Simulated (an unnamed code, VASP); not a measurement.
## Two plane-wave programs on Mg7Se

File INCAR:

```
ALGO = Normal
EDIFF = 1E-6
EDIFFG = -0.08
ENCUT = 600
GGA = PE
IBRION = 2
ISIF = 3
ISMEAR = 0
LASPH = True
LCHARG = False
LREAL = False
LWAVE = False
NELM = 80
NSW = 36
PREC = Accurate
SIGMA = 0.2
```

KPOINTS

```
k-points
0
Gamma
  4 4 4
```

Contents of POSCAR:

```
Mg7Se
1.0
   -3.2700000000      3.2700000000      3.2700000000
    3.2700000000     -3.2700000000      3.2700000000
    3.2700000000      3.2700000000     -3.2700000000
Mg Se
7 1
Direct
    0.0000000000      0.5000000000      0.5000000000
    0.5000000000      0.5000000000      0.5000000000
    0.5000000000      0.0000000000      0.5000000000
    0.0000000000      0.5000000000      0.0000000000
    0.5000000000      0.5000000000      0.0000000000
    0.5000000000      0.0000000000      0.0000000000
    0.0000000000      0.0000000000      0.5000000000
    0.0000000000      0.0000000000      0.0000000000
```

Input for the unnamed code:

```yaml
crystal:
  lattice:
    - [-3.27, 3.27, 3.27]
    - [3.27, -3.27, 3.27]
    - [3.27, 3.27, -3.27]
  atoms:
    - { symbol: Mg, position: [0.0, 0.5, 0.5] }
    - { symbol: Mg, position: [0.5, 0.5, 0.5] }
    - { symbol: Mg, position: [0.5, 0.0, 0.5] }
    - { symbol: Mg, position: [0.0, 0.5, 0.0] }
    - { symbol: Mg, position: [0.5, 0.5, 0.0] }
    - { symbol: Mg, position: [0.5, 0.0, 0.0] }
    - { symbol: Mg, position: [0.0, 0.0, 0.5] }
    - { symbol: Se, position: [0.0, 0.0, 0.0] }
basis:
  ecutwfc: 420
kpoints:
  mp_grid: { grid: [4, 4, 4] }
hamiltonian:
  xc: pbe
scf:
  occupations: { method: gaussian, width: 0.2 }
  lower_state_search: "off"
output:
  forces: true
  stress: true
  eigenvalues: true
relax:
  adjacent_minimum: "off"
  f_tol: 0.08
  max_steps: 16
  cell: { stress_tol: 0.8 }
```

Alike in both runs: task relaxation of cell and atoms; functional PBE; k mesh 4 × 4 × 4; occupations gaussian, width 0.2 eV; no spin polarisation.

|  | VASP | unnamed code |
| --- | --- | --- |
| version | VASP 6.6.1 | unnamed code |
| potentials or method | VASP PAW PBE potentials, release 64 (Mg, Se), cutoff 600 eV | scalar-relativistic, plane waves, PAW |
| valence electrons in the cell | 20 | 86 |

```tsv
	VASP	unnamed code	unnamed code less VASP
gap on the k mesh at the Fermi level, each at its own relaxed structure (eV)	none	none	-
relaxed volume (Å³/atom)	22.23	22.49	+0.255
relaxed cell length with the largest relative difference (Å)	6.136	6.159	+0.0234
```

A gap of «none» marks a metal or a gap that the smearing closes. VASP's potentials hold 20 valence electrons a cell and the unnamed code's 86, so a difference there can come from the potentials and not from the codes.

Noted on VASP's run: the volume moved by over 15 %.

Cost of the runs:

- unnamed code: 9.1 s of wall time on 1 thread of an Intel Xeon 6975P-C (Granite Rapids), started by `dft run input.yaml --threads 1 --pin off --max-ram 2560MiB --backend cpu --events-out ev --progress --plain --runs-dir out`.

Each run was timed once on a host shared with other jobs, which can slow it. The unnamed code's time covers its whole relaxation, of 5 steps. The unnamed code was a development build. These times show the scale of the cost.
